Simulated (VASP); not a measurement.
Be3Te2O:

```
CELL_PARAMETERS angstrom
4.68816 0.00000 0.00000
-2.34408 4.06006 0.00000
0.00000 0.00000 5.24662
ATOMIC_POSITIONS crystal
Be 0.71876 0.00000 0.00000
Be 0.00000 0.71876 0.00000
Be 0.28124 0.28124 0.00000
Te 0.33333 0.66667 0.00000
Te 0.66667 0.33333 0.00000
O 0.00000 0.00000 0.00000
```

The cell was generated, and may not be a known phase.

| Quantity | Value |
| --- | --- |
| Program | VASP 6.6.1 |
| Task | relaxation of cell and atoms |
| Functional | PBE |
| Potentials or basis | VASP PAW PBE potentials, release 64 (Be, Te, O) |
| Cutoff | 600 eV |
| k mesh | 3 × 3 × 2 |
| Occupations | gaussian, width 0.15 eV |
| Spin | no spin polarisation |

At the start: pressure 135.7 GPa; volume 16.64 Å³/atom.

Q: Where does the relaxation end?

A: Over 13 steps the energy falls by 4883.5 meV/atom and the volume is 28.83 Å³/atom (+73.2 %); space group P-62m (No. 189, to 0.1 Å) before and after.

Step by step:
```tsv
step	energy change (eV)	largest force (eV/Å)	pressure (GPa)	volume (Å³)
1	0.0000	11.3741	135.73	99.87
2	-7.0454	1.1515	-10.18	407.82
3	-24.6007	10.0994	1.19	198.70
4	-24.8193	10.5241	2.29	193.74
5	-25.1988	11.7300	6.41	179.63
6	-24.3252	1.5844	-11.89	232.70
7	-28.1891	0.8858	-6.85	199.13
8	-28.2557	1.3849	-6.11	196.97
9	-28.2760	1.9789	-5.25	194.74
10	-29.2271	1.1590	0.38	173.78
11	-29.2406	0.9877	1.45	171.09
12	-29.2960	0.3162	0.07	173.56
13	-29.3012	0.0414	0.36	172.98
```

Final structure:
```
Be Te O
1.0
     6.14923    0.00000    0.00000
    -3.07461    5.32539    0.00000
     0.00000    0.00000    5.28244
Be Te O
3 2 1
Direct
  0.74869 0.00000 0.00000
  0.00000 0.74869 0.00000
  0.25131 0.25131 0.00000
  0.33333 0.66667 0.00000
  0.66667 0.33333 0.00000
  0.00000 0.00000 0.00000
```

Caveat: the k points lie up to 0.59 Å⁻¹ apart in the final cell; the volume moved by over 15 % at a fixed basis, so the end points are rough; this functional lacks dispersion, which binds layers or chains, so the pressure and a relaxed spacing across them are unreliable; the relaxation stopped at a loose force limit of 0.08 eV/Å, so its end isn't a converged minimum.

Cost: the PBE cell relaxation behind this (6 atoms in its input) took 4.6 min of wall time on one MPI rank of Intel Xeon 8481C. The command was `mpirun -np 1 vasp_std > vasp.out`. The host was shared, so the time is rough.
